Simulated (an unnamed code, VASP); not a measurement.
**Two plane-wave programs on Ge2Sb2O**

```
Ge Sb O
1.0
     3.40195    0.00000    0.00000
     0.00000    3.40195    0.00000
     0.00000    0.00000    9.01884
Ge Sb O
2 2 1
Direct
  0.50000 0.50000 0.22042
  0.50000 0.50000 0.77958
  0.00000 0.00000 0.00000
  0.00000 0.00000 0.50000
  0.50000 0.50000 0.50000
```

Alike in both runs: functional PBE; k mesh 12 × 12 × 4; occupations gaussian, width 0.1 eV; no spin polarisation.

The unnamed code relaxed the structure, and its values are those at the end. VASP's run is a single point on that final structure, the one shown.

|  | VASP | unnamed code |
| --- | --- | --- |
| version | VASP 6.6.1 | unnamed code |
| potentials or method | VASP PAW PBE potentials, release 64 (Ge_d, Sb, O) | scalar-relativistic, plane waves, PAW |
| plane-wave cutoff (eV) | 600 | 420 |
| valence electrons in the cell | 44 | 64 |

```csv
,VASP,unnamed code,unnamed code less VASP
gap on the k mesh at the Fermi level (eV),none,none,-
pressure (GPa),-0.3,0.0,+0.31
```

A gap of «none» marks a metal or a gap that the smearing closes. With one functional, cell and mesh, what is left measures potentials, basis and numerics. VASP's potentials hold 44 valence electrons a cell and the unnamed code's 64, so a difference there can come from the potentials and not from the codes.

Neither program's run includes spin-orbit coupling.

Time and hardware:

- unnamed code: 68 s of wall time on 1 thread of an Intel Xeon 6975P-C (Granite Rapids), started by `dft run input.yaml --threads 1 --pin off --max-ram 2560MiB --backend cpu --events-out ev --progress --plain --runs-dir out`.

Each run was timed once on a shared host, so it is rough. The unnamed code's time covers its whole relaxation, of 6 steps. The unnamed code was a development build.
